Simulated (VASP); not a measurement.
Input of a VASP 6.6.1 run:

The input INCAR:

```
PREC = Accurate
ENCUT = 500
EDIFF = 1E-6
ISMEAR = -1
SIGMA = 0.02
LREAL = F
LASPH = T
NELM = 120
ALGO = Normal
ISIF = 2
LWAVE = F
LCHARG = T
GGA = B5
ALDAX = 1.0
AGGAX = 1.0
AGGAC = 1.0
ALDAC = 0.0
LELF = T
LVHAR = T
NBANDS = 18
GGA_COMPAT = F
```

Contents of KPOINTS:

```
regular mesh
0
Gamma
  7 7 7
```

File POSCAR:

```
BiTe
1.0
    0.0000000000      3.2775706714      3.2775706714
    3.2775706714      0.0000000000      3.2775706714
    3.2775706714      3.2775706714      0.0000000000
Bi Te
1 1
Direct
    0.0000000000      0.0000000000      0.0000000000
    0.5000000000      0.5000000000      0.5000000000
```

Potentials or basis: VASP PAW PBE potentials, release 64 (Bi_d, Te).

The run is started by

```bash
$ cat potpaw_PBE.64/Bi_d/POTCAR potpaw_PBE.64/Te/POTCAR > POTCAR
$ mpirun -np 1 vasp_std > vasp.out
```

(1) Predict the pressure.

(2) Predict the band gap on the k mesh.

## Answers

(1) 2.6 GPa.

(2) zero (an odd number of electrons rules out a gap without spin polarisation).

Caveat: the PAW data sets were made with another functional, which shifts forces and pressure a little; spin-orbit coupling is left out, which moves the levels of the heavy elements; an odd number of electrons without spin polarisation forces a metal; a magnetic or distorted state may lie lower.

Timing: the BLYP single point behind this (2 atoms in its input) took 41 s of wall time on one MPI rank of Intel Xeon 8481C. The host was shared with other jobs.
